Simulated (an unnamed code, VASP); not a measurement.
**HPt16: VASP beside the unnamed code**

```
Pt H
1.0
     5.54937    0.00000    0.00000
     2.77469    4.80590    0.00000
     0.00000    0.00000   19.79657
Pt H
16 1
Direct
  0.00000 0.00000 0.32834
  0.50000 0.00000 0.32834
  0.00000 0.50000 0.32834
  0.50000 0.50000 0.32834
  0.16667 0.16667 0.44278
  0.66667 0.16667 0.44278
  0.16667 0.66667 0.44278
  0.66667 0.66667 0.44278
  0.83333 0.33333 0.55722
  0.33333 0.33333 0.55722
  0.83333 0.83333 0.55722
  0.33333 0.83333 0.55722
  0.00000 0.00000 0.67166
  0.50000 0.00000 0.67166
  0.00000 0.50000 0.67166
  0.50000 0.50000 0.67166
  0.33333 0.33333 0.76511
```

Alike in both runs: task single point; functional PBE; k mesh 6 × 6 × 1; occupations gaussian, width 0.1 eV; no spin polarisation.

|  | VASP | unnamed code |
| --- | --- | --- |
| version | VASP 6.6.1 | unnamed code |
| potentials or method | VASP PAW PBE potentials, release 64 (Pt, H) | scalar-relativistic, plane waves, PAW |
| plane-wave cutoff (eV) | 400 | 420 |
| valence electrons in the cell | 161 | 289 |

|  | VASP | unnamed code | unnamed code less VASP |
| --- | --- | --- | --- |
| rms of the force components (eV/Å) | 0.438 | 0.443 | +0.0049 |

Atom by atom the forces differ by 0.008 eV/Å (rms over components). The functional is the same, so the differences come from potentials, cutoffs and numerics. VASP's potentials hold 161 valence electrons a cell and the unnamed code's 289, so a difference there can come from the potentials and not from the codes.

Spin-orbit coupling is off throughout.

Cost of the runs:

|  | VASP | unnamed code |
| --- | --- | --- |
| wall time | not given | 7.5 s |
| run on | 1 core | 8 threads |
| processor | virtual AMD Turin | Intel Xeon Platinum 8259CL (Skylake/Cascade Lake) |
| launch command | `mpirun -np 1 vasp_std > vasp.out` | `dft run input.yaml --threads 8 --pin off --max-ram 24576MiB --backend cpu --events-out ev --progress --plain --runs-dir out` |

Each run was timed once on a host shared with other jobs, which can slow it. A run may also have computed things that aren't shown. The unnamed code was a development build.
